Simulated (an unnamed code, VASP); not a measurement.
## One calculation of Si16N, two programs

```
CELL_PARAMETERS angstrom
0.00000 5.43000 5.43000
5.43000 0.00000 5.43000
5.43000 5.43000 0.00000
ATOMIC_POSITIONS crystal
Si 0.98574 0.01296 0.00975
Si 0.13313 0.14235 0.09981
Si 0.98090 0.94821 0.44612
Si 0.08356 0.14139 0.64334
Si 0.99086 0.51495 0.00852
Si 0.11579 0.63779 0.13498
Si 0.98653 0.50771 0.50977
Si 0.13487 0.59983 0.63614
Si 0.49710 0.01083 0.02277
Si 0.61305 0.13907 0.15342
Si 0.48225 0.02460 0.52719
Si 0.63061 0.14955 0.65182
Si 0.48956 0.51339 0.01335
Si 0.61716 0.63747 0.13585
Si 0.49936 0.52052 0.50936
Si 0.61407 0.65102 0.63888
N 0.90802 0.09027 0.60299
```

Alike in both runs: functional PBE; k mesh 2 × 2 × 2; occupations fermi-dirac, width 0.02 eV; collinear spin.

The unnamed code relaxed the structure, and its values are those at the end. VASP's run is a single point on that final structure, the one shown.

```csv
,VASP,unnamed code
version,VASP 6.6.1,unnamed code
potentials or method,"VASP PAW PBE potentials, release 64 (Si, N)","scalar-relativistic, plane waves, PAW"
plane-wave cutoff (eV),520,420
valence electrons in the cell,69,69
```

|  | VASP | unnamed code | unnamed code less VASP |
| --- | --- | --- | --- |
| rms of the force components (eV/Å) | 0.017 | 0.018 | +0.0011 |
| net moment per atom (μB) | 0.00 | 0.00 | 0.000 |

With one functional, cell and mesh, what is left measures potentials, basis and numerics. The unnamed code's warnings: filled band counts differ across k points, seeded moment not kept.

The k mesh is coarse, so the values compare programs but aren't converged.

Time and hardware:

- unnamed code: 6.2 min of wall time on 1 thread of an Arm Neoverse V1, started by `dft run input.yaml --threads 1 --pin off --max-ram 3072MiB --backend cpu --events-out ev --progress --plain --runs-dir out`.

Each run was timed once on a host shared with other jobs, which can slow it. The unnamed code's time covers its whole relaxation, of 16 steps. The unnamed code was a development build.
